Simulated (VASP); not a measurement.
Set up this calculation in VASP 6.6.1, as the native input.

```
Task                   : relaxation of cell and atoms
Functional             : PBEsol
Potentials or basis    : VASP PAW PBE potentials, release 64 (W_sv)
Cutoff                 : 500 eV
k mesh                 : 4 × 4 × 4
Occupations            : gaussian, width 0.1 eV
Spin                   : no spin polarisation
Dipole correction      : no
Further INCAR settings : ALGO = Normal; EDIFF = 1e-07; IBRION = 2; EDIFFG = -0.05; NSW = 100; ISIF = 3
```

The structure of W lies in POSCAR:

```
W
1.0
    5.0830000000      0.0000000000      0.0000000000
    0.0000000000      5.0830000000      0.0000000000
    0.0000000000      0.0000000000      5.0830000000
W
8
Direct
    0.0000000000      0.0000000000      0.0000000000
    0.5000000000      0.5000000000      0.5000000000
    0.0000000000      0.5000000000      0.2500000000
    0.0000000000      0.5000000000      0.7500000000
    0.2500000000      0.0000000000      0.5000000000
    0.7500000000      0.0000000000      0.5000000000
    0.5000000000      0.7500000000      0.0000000000
    0.5000000000      0.2500000000      0.0000000000
```

One way to write it, as run:

INCAR

```
SYSTEM = W
PREC = Accurate
ENCUT = 500
EDIFF = 1E-7
ISMEAR = 0
SIGMA = 0.1
LREAL = .FALSE.
LASPH = .TRUE.
NELM = 120
ALGO = Normal
ISIF = 3
LWAVE = .FALSE.
LCHARG = .FALSE.
GGA = PS
IBRION = 2
NSW = 100
EDIFFG = -0.05
GGA_COMPAT = .FALSE.
NELMIN = 4
```

KPOINTS

```
regular mesh
0
G
  4 4 4
  0 0 0
```

Potentials or basis: VASP PAW PBE potentials, release 64 (W_sv).

Command:

```bash
$ cat potpaw_PBE.64/W_sv/POTCAR > POTCAR
$ mpirun -np 1 vasp_std > vasp.out
```

Results of the run:

The relaxed volume is 15.97 Å³/atom, the relaxed cell is a = 5.036 Å, b = 5.036 Å, c = 5.036 Å, α = 90.00°, β = 90.00°, γ = 90.00° and the space group after relaxing (to 0.1 Å) is Pm-3n (No. 223). The energy gained by relaxing is 13.1 meV/atom. The ionic steps are 3 and the pressure after relaxing is -0.4 GPa. The band gap on the k mesh is zero (bands 56 and 57 overlap by 0.88 eV).

Caveat: the PAW data sets were made with another functional, which shifts forces and pressure a little; spin-orbit coupling is left out, which moves the levels of the heavy elements.

Wall time 6 min on 1 thread of Intel(R) Xeon(R) Processor (Emerald Rapids), with other jobs on the host, peak memory 0.27 GiB.
